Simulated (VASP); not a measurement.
# H4 in VASP: single point with PBE

Aim: the single point of H4 with PBE.

Everything below comes from runs of VASP 6.6.1. Logs are shortened: lines on timing, memory, paths and dates and some standing lists are left out, and cuts for length are marked.

**1. The cell of the first run**

The cell holds a cluster in a box, 4 atoms: a = 8.000 Å, b = 8.000 Å, c = 8.000 Å, α = 90.00°, β = 90.00°, γ = 90.00°.

**2. Single point, PBE**

INCAR

```
SYSTEM = H
ALGO = Normal
EDIFF = 1E-6
ENCUT = 400
GGA = PE
GGA_COMPAT = .FALSE.
ISIF = 2
ISMEAR = 0
ISYM = 0
LASPH = .TRUE.
LCHARG = .FALSE.
LREAL = .FALSE.
LWAVE = .FALSE.
NBANDS = 10
NELM = 120
PREC = Accurate
SIGMA = 0.01
```

KPOINTS

```
k-points
0
G
  1 1 1
  0 0 0
```

POSCAR

```
H
1.0
    8.0000000000      0.0000000000      0.0000000000
    0.0000000000      8.0000000000      0.0000000000
    0.0000000000      0.0000000000      8.0000000000
H
4
Direct
    0.4536625000      0.4250000000      0.5000000000
    0.5463375000      0.4250000000      0.5000000000
    0.4536625000      0.5750000000      0.5000000000
    0.5463375000      0.5750000000      0.5000000000
```

Potentials or basis: VASP PAW PBE potentials, release 64 (H).

The run is started by

```sh
$ cat potpaw_PBE.64/H/POTCAR > POTCAR
$ mpirun -np 1 vasp_gam > vasp.out
```

OUTCAR:

```text
SYSTEM = H
   EDIFF = 1E-6
   ENCUT = 400
   GGA = PE
   ISIF = 2
   ISMEAR = 0
   ISYM = 0
   LASPH = .TRUE.
   LREAL = .FALSE.
   NELM = 120
   PREC = Accurate

 ion  position               nearest neighbor table
   1  0.454  0.425  0.500-   2 0.74
   2  0.546  0.425  0.500-   1 0.74
   3  0.454  0.575  0.500-   4 0.74
   4  0.546  0.575  0.500-   3 0.74

IMPORTANT INFORMATION: All symmetrisations will be switched off!
NOSYMM: (Re-)initialisation of all symmetry stuff for point group C_1.

----------------------------------------------------------------------------------------

                                     Primitive cell

  volume of cell :     512.0000

  direct lattice vectors                    reciprocal lattice vectors
     8.000000000  0.000000000  0.000000000     0.125000000  0.000000000  0.000000000
     0.000000000  8.000000000  0.000000000     0.000000000  0.125000000  0.000000000
     0.000000000  0.000000000  8.000000000     0.000000000  0.000000000  0.125000000

  length of vectors
     8.000000000  8.000000000  8.000000000     0.125000000  0.125000000  0.125000000

  position of ions in fractional coordinates (direct lattice)
     0.453662500  0.425000000  0.500000000
     0.546337500  0.425000000  0.500000000
     0.453662500  0.575000000  0.500000000
     0.546337500  0.575000000  0.500000000

  ion indices of the primitive-cell ions
   primitive index   ion index
                 1           1
                 2           2
                 3           3
                 4           4

----------------------------------------------------------------------------------------

 KPOINTS: k-points

Automatic generation of k-mesh.
 Grid dimensions read from file:
 generate k-points for:    1    1    1

 Generating k-lattice:

  Cartesian coordinates                     Fractional coordinates (reciprocal lattice)
     0.125000000  0.000000000  0.000000000     1.000000000  0.000000000  0.000000000
     0.000000000  0.125000000  0.000000000     0.000000000  1.000000000  0.000000000
     0.000000000  0.000000000  0.125000000     0.000000000  0.000000000  1.000000000

  Length of vectors
     0.125000000  0.125000000  0.125000000

  Shift w.r.t. Gamma in fractional coordinates (k-lattice)
     0.000000000  0.000000000  0.000000000

 Subroutine IBZKPT returns following result:
 ===========================================

 Found      1 irreducible k-points:

 Following reciprocal coordinates:
            Coordinates               Weight
  0.000000  0.000000  0.000000      1.000000
   k-points           NKPTS =      1   k-points in BZ     NKDIM =      1   number of bands    NBANDS=     10
   number of dos      NEDOS =    301   number of ions     NIONS =      4
   total plane-waves  NPLWV = 157464
   dimension x,y,z NGX =    54 NGY =   54 NGZ =   54
   dimension x,y,z NGXF=   108 NGYF=  108 NGZF=  108
   ions per type =               4
   NGX,Y,Z   is equivalent  to a cutoff of  11.22, 11.22, 11.22 a.u.
   NGXF,Y,Z  is equivalent  to a cutoff of  22.44, 22.44, 22.44 a.u.
 SYSTEM =  H
   PREC   = accura    normal or accurate (medium, high low for compatibility)
   ISTART =      0    job   : 0-new  1-cont  2-samecut
   ICHARG =      2    charge: 1-file 2-atom 10-const
   ISPIN  =      1    spin polarized calculation?
   LNONCOLLINEAR =      F non collinear calculations
   LSORBIT =      F    spin-orbit coupling
   LASPH  =      T    aspherical Exc in radial PAW
   ENCUT  =  400.0 eV  29.40 Ry    5.42 a.u.  13.05 13.05 13.05*2*pi/ulx,y,z
   NELM   =    120;   NELMIN=  2; NELMDL= -5     # of ELM steps
   EDIFF  = 0.1E-05   stopping-criterion for ELM
   LREAL  =      F    real-space projection
   EDIFFG = 0.1E-04   stopping-criterion for IOM
   NSW    =      0    number of steps for IOM
   IBRION =     -1    ionic relax: 0-MD 1-quasi-New 2-CG
   NFREE  =      0    steps in history (QN), initial steepest desc. (CG)
   ISIF   =      2    stress and relaxation
   ISYM   =      0    0-nonsym 1-usesym 2-fastsym
   POTIM  = 0.5000    time-step for ionic-motion
   TEBEG  =    0.0;   TEEND  =   0.0 temperature during run
   PSTRESS=    0.0 pullay stress
   NELECT =       4.0000    total number of electrons
   NUPDOWN=      -1.0000    fix difference up-down
   EMIN   =  10.00;   EMAX   =-10.00  energy-range for DOS
   EFERMI =   0.00;   METHOD = LEGACY
   ISMEAR =     0;   SIGMA  =   0.01  broadening in eV -4-tet -1-fermi 0-gaus
   EFERMI_NEDOS =   21; number of points for ismear=-14 and -15
   IALGO  =     38    algorithm
   IMIX   =      4    mixing-type and parameters
     AMIX     =   0.40;   BMIX     =  1.00
     AMIX_MAG =   1.60;   BMIX_MAG =  1.00
  volume/ion in A,a.u.               =     128.00       863.79
  Fermi-wavevector in a.u.,A,eV,Ry     =   0.324842  0.613861  1.435714  0.105522
  Thomas-Fermi vector in A             =   1.215317
   LORBIT       =      0    0 simple, 1 ext, 2 COOP (PROOUT), +10 PAW based schemes
   GGA     = PE    functional components
   LHFCALC =     F    Hartree Fock is set to
   AEXX    =    0.0000 exact exchange contribution
   IVDW    =     0    specifies the selected vdW correction
   LEPSILON=     F    determine dielectric tensor
   LRPA    =     F    only Hartree local field effects (RPA)
 non-spin polarized calculation
 Gauss-broadening in eV      SIGMA  =   0.01
  energy-cutoff  :      400.00
  volume of cell :      512.00
 maximum number of plane-waves:      4658
 NGX is ok and might be reduce to    54

 number of electron       4.0000001 magnetization

 Free energy of the ion-electron system (eV)
  ---------------------------------------------------
  ext. energy  EPLUGINS =         0.00000000
  ---------------------------------------------------
  free energy    TOTEN  =       -10.21292324 eV

  energy without entropy =      -10.21292324  energy(sigma->0) =      -10.21292324

 E-fermi :  -6.1914     XC(G=0):  -1.0333

 val. band max:       -6.2545539792   @ k =   0.0000   0.0000   0.0000
 cond. band min:      -1.1433345962   @ k =   0.0000   0.0000   0.0000
 fundamental gap:      5.1112193831
 Fermi energy:        -6.1914476982

 k-point     1 :       0.0000    0.0000    0.0000
  band No.  band energies     occupation
      1     -14.4349      2.00000
      2      -6.2546      2.00000
      3      -1.1433      0.00000
      4      -0.5038      0.00000
      5       0.8183      0.00000
      6       1.7340      0.00000
      7       1.8262      0.00000
      8       1.8947      0.00000
      9       2.2391      0.00000
     10       2.5182      0.00000

------------------------ aborting loop because EDIFF is reached ----------------------------------------

  FORCE on cell =-STRESS in cart. coord.  units (eV):
  Direction    XX          YY          ZZ          XY          YZ          ZX
  --------------------------------------------------------------------------------------
  -------------------------------------------------------------------------------------
  Total       -1.0787847     11.3865004     -0.2572142     -0.0000012     -0.0000000     -0.0000000
  in kB       -3.3757897     35.6312360     -0.8048882     -0.0000038     -0.0000000     -0.0000000
  external PRESSURE =      10.4835194 kB  Pullay stress =       0.0000000 kB

 VOLUME and BASIS-vectors are now :
 -----------------------------------------------------------------------------
  energy-cutoff  :      400.00
  volume of cell :      512.00
      direct lattice vectors                 reciprocal lattice vectors
     8.000000000  0.000000000  0.000000000     0.125000000  0.000000000  0.000000000
     0.000000000  8.000000000  0.000000000     0.000000000  0.125000000  0.000000000
     0.000000000  0.000000000  8.000000000     0.000000000  0.000000000  0.125000000

 POSITION                                       TOTAL-FORCE (eV/Angst)
 -----------------------------------------------------------------------------------
      3.62930      3.40000      4.00000         0.505839     -4.815972     -0.000000
      4.37070      3.40000      4.00000        -0.505848     -4.815970     -0.000000
      3.62930      4.60000      4.00000         0.505848      4.815969      0.000000
      4.37070      4.60000      4.00000        -0.505839      4.815973      0.000000
 -----------------------------------------------------------------------------------
    total drift:                                0.000001     -0.000001      0.000000

  FREE ENERGIE OF THE ION-ELECTRON SYSTEM (eV)
  ---------------------------------------------------
  free  energy   TOTEN  =       -10.2129232400 eV

  energy  without entropy=      -10.2129232400  energy(sigma->0) =      -10.21292324
```

OSZICAR:

```text
N       E                     dE             d eps       ncg     rms          rms(c)
DAV:   1     0.118808606194E+02    0.11881E+02   -0.97402E+02    20   0.149E+02
DAV:   2    -0.990241305232E+01   -0.21783E+02   -0.21777E+02    36   0.296E+01
DAV:   3    -0.117597875020E+02   -0.18574E+01   -0.18570E+01    32   0.145E+01
DAV:   4    -0.117653104043E+02   -0.55229E-02   -0.55227E-02    22   0.883E-01
DAV:   5    -0.117653261871E+02   -0.15783E-04   -0.15783E-04    38   0.588E-02    0.690E+00
DAV:   6    -0.107227870016E+02    0.10425E+01   -0.61455E-01    22   0.259E+00    0.375E+00
DAV:   7    -0.102038466562E+02    0.51894E+00   -0.13418E+00    20   0.378E+00    0.525E-01
DAV:   8    -0.102078916084E+02   -0.40450E-02   -0.28217E-02    20   0.564E-01    0.369E-01
DAV:   9    -0.102016574584E+02    0.62341E-02   -0.16083E-02    20   0.383E-01    0.695E-02
DAV:  10    -0.102088875701E+02   -0.72301E-02   -0.29375E-03    20   0.154E-01    0.383E-02
DAV:  11    -0.102100269330E+02   -0.11394E-02   -0.10817E-04    20   0.390E-02    0.164E-02
DAV:  12    -0.102123963062E+02   -0.23694E-02   -0.40532E-04    20   0.631E-02    0.550E-03
DAV:  13    -0.102128227195E+02   -0.42641E-03   -0.46195E-05    20   0.212E-02    0.439E-03
DAV:  14    -0.102128969888E+02   -0.74269E-04   -0.72436E-06    20   0.763E-03    0.894E-04
DAV:  15    -0.102129191317E+02   -0.22143E-04   -0.37448E-06    20   0.501E-03    0.252E-04
DAV:  16    -0.102129211696E+02   -0.20379E-05   -0.94294E-08    20   0.899E-04    0.137E-04
DAV:  17    -0.102129226964E+02   -0.15268E-05   -0.92521E-08    20   0.852E-04    0.111E-04
DAV:  18    -0.102129232400E+02   -0.54357E-06   -0.30700E-08    20   0.488E-04
   1 F= -.10212923E+02 E0= -.10212923E+02  d E =-.285805E-19
```

It used 16 s of CPU time on 1 thread of Intel Xeon 8481C (shared host).

Results:

| Item | Value |
| --- | --- |
| Free energy | -10.2129 eV |
| Largest force | 4.842 eV/Å |
| Gap between the frontier levels | 5.11 eV |

Forces in eV/Å, atoms in the order of the input:
```
H    0.506 -4.816  0.000
H   -0.506 -4.816  0.000
H    0.506  4.816  0.000
H   -0.506  4.816  0.000
```
